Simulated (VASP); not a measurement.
# CeO2 (P-3m1) in VASP: further runs

CeO2 is run at these levels: PBEsol; tasks: electric field gradients, vibrations by perturbation theory.

Program: VASP 6.6.1. These are calculated values, not measurements. Logs are shortened: lines on timing, memory, paths and dates and some standing lists are left out, and cuts for length are marked.

## (1) The cell of the first run

Symmetry: P-3m1, No. 164, trigonal system. Conventional cell: a = 3.582 Å, b = 3.582 Å, c = 5.147 Å, α = 90.00°, β = 90.00°, γ = 120.00°. Ce (site symmetry -3m) has 6 O at 2.25 Å within 3.0 Å. O (site symmetry 3m) has 3 Ce at 2.25 Å and 3 O at 2.73 Å within 3.0 Å.

## (2) Electric field gradients, PBEsol

The input, INCAR:

```
SYSTEM = CeO2
PREC = Accurate ; ENCUT = 520
EDIFF = 1E-8 ; ISMEAR = 0
SIGMA = 0.05 ; LREAL = .FALSE.
LASPH = .TRUE. ; NELM = 100
ALGO = Normal ; ISIF = 2
LWAVE = .FALSE. ; LCHARG = .FALSE.
GGA = PS ; LEFG = .TRUE.
NBANDS = 19
```

The input, KPOINTS:

```
Automatic mesh
0
G
  12 12 8
  0 0 0
```

The input, POSCAR:

```
CeO2
1.0
    3.5821223950      0.0000000000      0.0000000000
   -1.7910611975      3.1022089935      0.0000000000
    0.0000000000      0.0000000000      5.1465076857
Ce O
1 2
Direct
    0.0000000000      0.0000000000      0.0000000000
    0.3333333333      0.6666666667      0.1731550797
    0.6666666667      0.3333333333      0.8268449203
```

Potentials or basis: VASP PAW PBE potentials, release 64 (Ce, O).

Launch:

```console
> cat potpaw_PBE.64/Ce/POTCAR potpaw_PBE.64/O/POTCAR > POTCAR
> mpirun -np 1 vasp_std > vasp.out
```

OUTCAR:

```text
SYSTEM = CeO2
   PREC = Accurate
   ENCUT = 520
   EDIFF = 1E-8
   ISMEAR = 0
   LREAL = .FALSE.
   LASPH = .TRUE.
   NELM = 100
   ISIF = 2
   GGA = PS

 ion  position               nearest neighbor table
   1  0.000  0.000  0.000-   2 2.25   3 2.25   2 2.25   3 2.25   3 2.25   2 2.25
   2  0.333  0.667  0.173-   1 2.25   1 2.25   1 2.25
   3  0.667  0.333  0.827-   1 2.25   1 2.25   1 2.25

  LATTYP: Found a hexagonal cell.
 ALAT       =     3.5821223950
 C/A-ratio  =     1.4367202229

  Lattice vectors:

 A1 = (   3.5821223950,   0.0000000000,   0.0000000000)
 A2 = (  -1.7910611975,   3.1022089935,   0.0000000000)
 A3 = (   0.0000000000,   0.0000000000,   5.1465076857)

Analysis of symmetry for initial positions (statically):
=====================================================================
 Subroutine PRICEL returns:
 Original cell was already a primitive cell.

 Routine SETGRP: Setting up the symmetry group for a
 hexagonal supercell.

 Subroutine GETGRP returns: Found 12 space group operations
 (whereof 12 operations were pure point group operations)
 out of a pool of 24 trial point group operations.

The static configuration has the point symmetry D_3d.

Analysis of symmetry for dynamics (positions and initial velocities):
=====================================================================
 Subroutine PRICEL returns:
 Original cell was already a primitive cell.

 Routine SETGRP: Setting up the symmetry group for a
 hexagonal supercell.

 Subroutine GETGRP returns: Found 12 space group operations
 (whereof 12 operations were pure point group operations)
 out of a pool of 24 trial point group operations.

The dynamic configuration has the point symmetry D_3d.

 Subroutine INISYM returns: Found 12 space group operations
 (whereof 12 operations are pure point group operations),
 and found     1 'primitive' translations

----------------------------------------------------------------------------------------

                                     Primitive cell

  volume of cell :      57.1905

  direct lattice vectors                    reciprocal lattice vectors
     3.582122395  0.000000000  0.000000000     0.279164107  0.161175472  0.000000000
    -1.791061197  3.102208994  0.000000000     0.000000000  0.322350945  0.000000000
     0.000000000  0.000000000  5.146507686     0.000000000  0.000000000  0.194306520

  length of vectors
     3.582122395  3.582122395  5.146507686     0.322350945  0.322350945  0.194306520

  position of ions in fractional coordinates (direct lattice)
     0.000000000  0.000000000  0.000000000
     0.333333333  0.666666667  0.173155080
     0.666666667  0.333333333  0.826844920

  ion indices of the primitive-cell ions
   primitive index   ion index
                 1           1
                 2           2
                 3           3

----------------------------------------------------------------------------------------

 KPOINTS: Automatic mesh

Automatic generation of k-mesh.
 Grid dimensions read from file:
 generate k-points for:   12   12    8

 Generating k-lattice:

  Cartesian coordinates                     Fractional coordinates (reciprocal lattice)
     0.023263676  0.013431289  0.000000000     0.083333333  0.000000000  0.000000000
     0.000000000  0.026862579  0.000000000     0.000000000  0.083333333  0.000000000
     0.000000000  0.000000000  0.024288315     0.000000000  0.000000000  0.125000000

  Length of vectors
     0.026862579  0.026862579  0.024288315

  Shift w.r.t. Gamma in fractional coordinates (k-lattice)
     0.000000000  0.000000000  0.000000000

 Subroutine IBZKPT returns following result:
 ===========================================

 Found    131 irreducible k-points:

 Following reciprocal coordinates:
            Coordinates               Weight
  0.000000  0.000000  0.000000      1.000000
  0.083333  0.000000  0.000000      6.000000
  0.166667 -0.000000  0.000000      6.000000
  0.250000 -0.000000  0.000000      6.000000
  0.333333  0.000000  0.000000      6.000000
  0.416667  0.000000  0.000000      6.000000
[... 16 lines left out ...]
  0.166667 -0.000000  0.125000      6.000000
  0.000000  0.166667  0.125000      6.000000
 [... further k-points ...]
   k-points           NKPTS =    131   k-points in BZ     NKDIM =    131   number of bands    NBANDS=     19
   number of dos      NEDOS =    301   number of ions     NIONS =      3
   total plane-waves  NPLWV =  31360
   dimension x,y,z NGX =    28 NGY =   28 NGZ =   40
   dimension x,y,z NGXF=    56 NGYF=   56 NGZF=   80
   ions per type =               1   2
   NGX,Y,Z   is equivalent  to a cutoff of  12.99, 12.99, 12.92 a.u.
   NGXF,Y,Z  is equivalent  to a cutoff of  25.99, 25.99, 25.84 a.u.
 SYSTEM =  CeO2
   PREC   = accura    normal or accurate (medium, high low for compatibility)
   ISTART =      0    job   : 0-new  1-cont  2-samecut
   ICHARG =      2    charge: 1-file 2-atom 10-const
   ISPIN  =      1    spin polarized calculation?
   LNONCOLLINEAR =      F non collinear calculations
   LSORBIT =      F    spin-orbit coupling
   LASPH  =      T    aspherical Exc in radial PAW
   ENCUT  =  520.0 eV  38.22 Ry    6.18 a.u.   6.66  6.66  9.57*2*pi/ulx,y,z
   NELM   =    100;   NELMIN=  2; NELMDL= -5     # of ELM steps
   EDIFF  = 0.1E-07   stopping-criterion for ELM
   LREAL  =      F    real-space projection
   EDIFFG = 0.1E-06   stopping-criterion for IOM
   NSW    =      0    number of steps for IOM
   IBRION =     -1    ionic relax: 0-MD 1-quasi-New 2-CG
   NFREE  =      0    steps in history (QN), initial steepest desc. (CG)
   ISIF   =      2    stress and relaxation
   ISYM   =      2    0-nonsym 1-usesym 2-fastsym
   POTIM  = 0.5000    time-step for ionic-motion
   TEBEG  =    0.0;   TEEND  =   0.0 temperature during run
   PSTRESS=    0.0 pullay stress
   NELECT =      24.0000    total number of electrons
   NUPDOWN=      -1.0000    fix difference up-down
   EMIN   =  10.00;   EMAX   =-10.00  energy-range for DOS
   EFERMI =   0.00;   METHOD = LEGACY
   ISMEAR =     0;   SIGMA  =   0.05  broadening in eV -4-tet -1-fermi 0-gaus
   EFERMI_NEDOS =   21; number of points for ismear=-14 and -15
   IALGO  =     38    algorithm
   IMIX   =      4    mixing-type and parameters
     AMIX     =   0.40;   BMIX     =  1.00
     AMIX_MAG =   1.60;   BMIX_MAG =  1.00
  volume/ion in A,a.u.               =      19.06       128.65
  Fermi-wavevector in a.u.,A,eV,Ry     =   1.225662  2.316164 20.439299  1.502246
  Thomas-Fermi vector in A             =   2.360691
   LORBIT       =      0    0 simple, 1 ext, 2 COOP (PROOUT), +10 PAW based schemes
   GGA     = PS    functional components
   LHFCALC =     F    Hartree Fock is set to
   AEXX    =    0.0000 exact exchange contribution
   IVDW    =     0    specifies the selected vdW correction
   LEPSILON=     F    determine dielectric tensor
   LRPA    =     F    only Hartree local field effects (RPA)
 non-spin polarized calculation
 Gauss-broadening in eV      SIGMA  =   0.05
  energy-cutoff  :      520.00
  volume of cell :       57.19
 maximum number of plane-waves:      1567
 NGX is ok and might be reduce to    28

 number of electron      24.0000002 magnetization

 Free energy of the ion-electron system (eV)
  ---------------------------------------------------
  ext. energy  EPLUGINS =         0.00000000
  ---------------------------------------------------
  free energy    TOTEN  =       -26.59244830 eV

  energy without entropy =      -26.59244830  energy(sigma->0) =      -26.59244830

 E-fermi :   1.4910     XC(G=0):  -9.0733

 val. band max:        1.2117112044   @ k =   0.2500   0.1667   0.5000
 cond. band min:       3.6422851690   @ k =   0.0000   0.0000   0.5000
 fundamental gap:      2.4305739646
 Fermi energy:         1.4909923549

 k-point     1 :       0.0000    0.0000    0.0000
  band No.  band energies     occupation
      1     -30.8323      2.00000
      2     -15.7502      2.00000
      3     -14.1959      2.00000
      4     -12.9176      2.00000
      5     -12.9176      2.00000
      6     -11.0423      2.00000
[... 11 lines left out ...]
     18       4.9318      0.00000
     19       4.9318      0.00000

 k-point     2 :       0.0833    0.0000    0.0000
  band No.  band energies     occupation
      1     -30.8139      2.00000
      2     -15.7055      2.00000
      3     -14.6765      2.00000
      4     -12.9535      2.00000
      5     -12.4516      2.00000
      6     -11.1583      2.00000
[... 11 lines left out ...]
     18       4.8639      0.00000
     19       4.9056      0.00000

 k-point     3 :       0.1667   -0.0000    0.0000
  band No.  band energies     occupation
      1     -30.7628      2.00000
      2     -15.6534      2.00000
      3     -15.3621      2.00000
      4     -13.0493      2.00000
      5     -11.8933      2.00000
      6     -11.3026      2.00000
[... 11 lines left out ...]
     18       4.7271      0.00000
     19       4.8780      0.00000

 k-point     4 :       0.2500   -0.0000    0.0000
  band No.  band energies     occupation
      1     -30.6913      2.00000
      2     -16.2295      2.00000
      3     -15.2705      2.00000
      4     -13.1750      2.00000
      5     -12.1750      2.00000
      6     -10.8065      2.00000
[... 11 lines left out ...]
     18       4.6364      0.00000
     19       4.8458      0.00000

 k-point     5 :       0.3333    0.0000    0.0000
  band No.  band energies     occupation
      1     -30.6180      2.00000
      2     -16.7930      2.00000
      3     -14.9644      2.00000
      4     -13.2955      2.00000
      5     -12.6963      2.00000
      6     -10.2726      2.00000
[... 11 lines left out ...]
     18       4.6260      0.00000
     19       4.8246      0.00000
[... 334 lines left out ...]
      2     -15.7110      2.00000
      3     -14.6729      2.00000
      4     -12.9534      2.00000
      5     -12.4506      2.00000
      6     -11.1590      2.00000
[... 11 lines left out ...]
     18       4.8602      0.00000
     19       4.8951      0.00000

 k-point    22 :       0.0000    0.0833    0.1250
  band No.  band energies     occupation
      1     -30.8138      2.00000
      2     -15.7104      2.00000
      3     -14.6741      2.00000
      4     -12.9533      2.00000
      5     -12.4500      2.00000
      6     -11.1588      2.00000
[... 11 lines left out ...]
     18       4.8659      0.00000
     19       4.8945      0.00000

 k-point    23 :       0.1667   -0.0000    0.1250
  band No.  band energies     occupation
      1     -30.7627      2.00000
      2     -15.6620      2.00000
      3     -15.3551      2.00000
      4     -13.0491      2.00000
      5     -11.8929      2.00000
      6     -11.3035      2.00000
[... 11 lines left out ...]
     18       4.7222      0.00000
     19       4.8680      0.00000

 k-point    24 :       0.0000    0.1667    0.1250
  band No.  band energies     occupation
      1     -30.7627      2.00000
      2     -15.6507      2.00000
      3     -15.3686      2.00000
      4     -13.0491      2.00000
      5     -11.8911      2.00000
      6     -11.3013      2.00000
[... 11 lines left out ...]
     18       4.7309      0.00000
     19       4.8766      0.00000

 [... further k-points ...]
[... 5 lines left out ...]
  --------------------------------------------------------------------------------------
  -------------------------------------------------------------------------------------
  Total        0.0233353      0.0233353     -0.0456834     -0.0000000      0.0000000      0.0000000
  in kB        0.6537329      0.6537329     -1.2798081     -0.0000000      0.0000000      0.0000000
  external PRESSURE =       0.0092192 kB  Pullay stress =       0.0000000 kB

 VOLUME and BASIS-vectors are now :
 -----------------------------------------------------------------------------
  energy-cutoff  :      520.00
  volume of cell :       57.19
      direct lattice vectors                 reciprocal lattice vectors
     3.582122395  0.000000000  0.000000000     0.279164107  0.161175472  0.000000000
    -1.791061197  3.102208994  0.000000000     0.000000000  0.322350945  0.000000000
     0.000000000  0.000000000  5.146507686     0.000000000  0.000000000  0.194306520

 POSITION                                       TOTAL-FORCE (eV/Angst)
 -----------------------------------------------------------------------------------
      0.00000      0.00000      0.00000        -0.000000      0.000000     -0.000000
     -0.00000      2.06814      0.89114        -0.000000      0.000000      0.011474
      1.79106      1.03407      4.25536         0.000000      0.000000     -0.011474
 -----------------------------------------------------------------------------------
    total drift:                                0.000000     -0.000000      0.000000

  FREE ENERGIE OF THE ION-ELECTRON SYSTEM (eV)
  ---------------------------------------------------
  free  energy   TOTEN  =       -26.5924483043 eV

  energy  without entropy=      -26.5924483043  energy(sigma->0) =      -26.59244830

 Electric field gradients (V/A^2)
---------------------------------------------------------------------
 ion       V_xx      V_yy      V_zz      V_xy      V_xz      V_yz
---------------------------------------------------------------------
   1    -206.852  -206.852   413.705     0.000     0.000    -0.000
   2      -3.481    -3.482     6.963    -0.001     0.000    -0.000
   3      -3.481    -3.482     6.963    -0.001     0.000    -0.000
---------------------------------------------------------------------

 Electric field gradients after diagonalization (V/A^2)
 (convention: |V_zz| > |V_xx| > |V_yy|)
----------------------------------------------------------------------
 ion       V_xx      V_yy      V_zz     asymmetry (V_yy - V_xx)/ V_zz
----------------------------------------------------------------------
   1    -206.853  -206.852   413.705       0.000
   2      -3.483    -3.480     6.963       0.000
   3      -3.483    -3.480     6.963       0.000
----------------------------------------------------------------------

           NMR quadrupolar parameters

 Cq : quadrupolar parameter    Cq=e*Q*V_zz/h
 eta: asymmetry parameters     (V_yy - V_xx)/ V_zz
 Q  : nuclear electric quadrupole moment in mb (millibarn)
----------------------------------------------------------------------
 ion       Cq(MHz)       eta       Q (mb)
----------------------------------------------------------------------
   1       1.000       0.000       1.000
   2       0.017       0.000       1.000
   3       0.017       0.000       1.000
----------------------------------------------------------------------
```

It took 2.5 min on 1 thread of Intel Xeon Platinum 8488C (Sapphire Rapids), shared host; peak memory 0.32 GiB.

What came out:

* Free energy: -26.5924 eV
* Pressure: 0.0 GPa
* Largest force: 0.011 eV/Å
* Band gap on the k mesh: 2.43 eV (least direct gap 2.60 eV)
* Largest electric field gradient by atom: Ce +413.7; O +7.0 V/Å²

Forces in eV/Å, atoms in the order of the input:
```
Ce   0.000  0.000  0.000
O    0.000  0.000  0.011
O    0.000  0.000 -0.011
```

Stress tensor (GPa, compression positive):
```
 0.07  0.00  0.00
 0.00  0.07  0.00
 0.00  0.00 -0.13
```

Levels at points of the mesh, in eV from the valence-band top:
| k point | band 9 | band 10 | band 11 | band 12 | band 13 | band 14 | band 15 | band 16 |
| --- | --- | --- | --- | --- | --- | --- | --- | --- |
| (0.00, 0.00, 0.00) | -2.27 | -0.62 | -0.34 | -0.34 | 2.48 | 2.67 | 2.67 | 3.00 |
| (0.50, 0.00, 0.00) | -0.63 | -0.47 | -0.15 | -0.12 | 2.57 | 2.60 | 2.72 | 2.72 |
| (0.00, 0.00, 0.50) | -1.81 | -1.12 | -0.36 | -0.36 | 2.43 | 2.67 | 2.67 | 3.00 |
| (0.50, 0.00, 0.50) | -0.42 | -0.29 | -0.25 | -0.08 | 2.57 | 2.61 | 2.70 | 2.72 |

Electric field gradients, principal values (V/Å²):
```tsv
atom	least	middle	greatest (by size)
1 Ce	-206.852	-206.853	413.705
2 O	-3.480	-3.483	6.963
3 O	-3.480	-3.483	6.963
```

Caveat: without QUAD_EFG the Cq values of the log hold for a quadrupole moment of 1 mb, not for the nuclei; the PAW data sets were made with another functional, which shifts forces and pressure a little; spin-orbit coupling is left out, which moves the levels of the heavy elements. A k mesh can miss the band edges.

[end of part 1 of 2]
